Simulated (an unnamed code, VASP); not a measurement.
Two plane-wave programs on Sr

Contents of INCAR:

```
PREC = Accurate
ENCUT = 520
EDIFF = 1E-6
ISMEAR = 0
SIGMA = 0.15
LREAL = False
LASPH = True
NELM = 60
ALGO = Fast
ISIF = 2
LWAVE = False
LCHARG = True
GGA = PS
LELF = True
LVHAR = True
NBANDS = 17
```

The input KPOINTS:

```
regular mesh
0
Gamma
  12 12 8
```

Contents of POSCAR:

```
Sr
1.0
    4.7048020761      0.0000000000      0.0000000000
   -2.3524010380      3.2753115453      0.0000000000
    0.0000000000      0.0000000000      6.7182569396
Sr
2
Direct
    0.3333333333      0.6666666667      0.2500000000
    0.6666666667      0.3333333333      0.7500000000
```

Input for the unnamed code:

```yaml
crystal:
  lattice:
    - [4.7048020761, 0.0, 0.0]
    - [-2.352401038, 3.2753115453, 0.0]
    - [0.0, 0.0, 6.7182569396]
  atoms:
    - { symbol: Sr, position: [0.3333333333, 0.6666666667, 0.25] }
    - { symbol: Sr, position: [0.6666666667, 0.3333333333, 0.75] }
basis:
  ecutwfc: 420
kpoints:
  mp_grid: { grid: [12, 12, 8] }
hamiltonian:
  xc: pbesol
  pseudopotentials: { kind: paw }
scf:
  occupations: { method: gaussian, width: 0.15 }
output:
  forces: true
  stress: true
  eigenvalues: true
```

Change from the starting cell: strain +e along x and -e along y +0.1100, strain +e along z and -e/2 along x and y -0.0233.

Alike in both runs: task single point; functional PBEsol; k mesh 12 × 12 × 8; occupations gaussian, width 0.15 eV; no spin polarisation.

|  | VASP | unnamed code |
| --- | --- | --- |
| version | VASP 6.6.1 | unnamed code |
| potentials or method | VASP PAW PBE potentials, release 64 (Sr_sv) | scalar-relativistic, plane waves, PAW |
| plane-wave cutoff (eV) | 520 | 420 |
| valence electrons in the cell | 20 | 20 |

```tsv
	VASP	unnamed code	unnamed code less VASP
gap on the k mesh at the Fermi level (eV)	none	none	-
pressure (GPa)	0.2	0.2	-0.01
traceless stress, the component that is largest in VASP (GPa)	-1.28	-1.28	+0.002
rms of the force components (eV/Å)	0.132	0.131	-0.0006
```

VASP's potentials were made for PBE, not for PBEsol. Atom by atom the forces differ by 0.001 eV/Å (rms over components). A gap of «none» marks a metal or a gap that the smearing closes. With one functional, cell and mesh, what is left measures potentials, basis and numerics.

Run times:

|  | unnamed code | VASP |
| --- | --- | --- |
| wall time | 28 s | not given |
| run on | 1 thread | 1 core |
| processor | Arm Neoverse N1 | Intel Xeon Platinum 8259CL (Skylake/Cascade Lake) |
| launch command | `dft run input.yaml --threads 1 --pin off --max-ram 2048MiB --backend cpu --events-out ev --progress --plain --runs-dir out` | `mpirun -np 1 vasp_std > vasp.out` |

Each run was timed once on a shared host, so it is rough. A run may also have computed things that aren't shown. The unnamed code was a development build. These times show the scale of the cost.
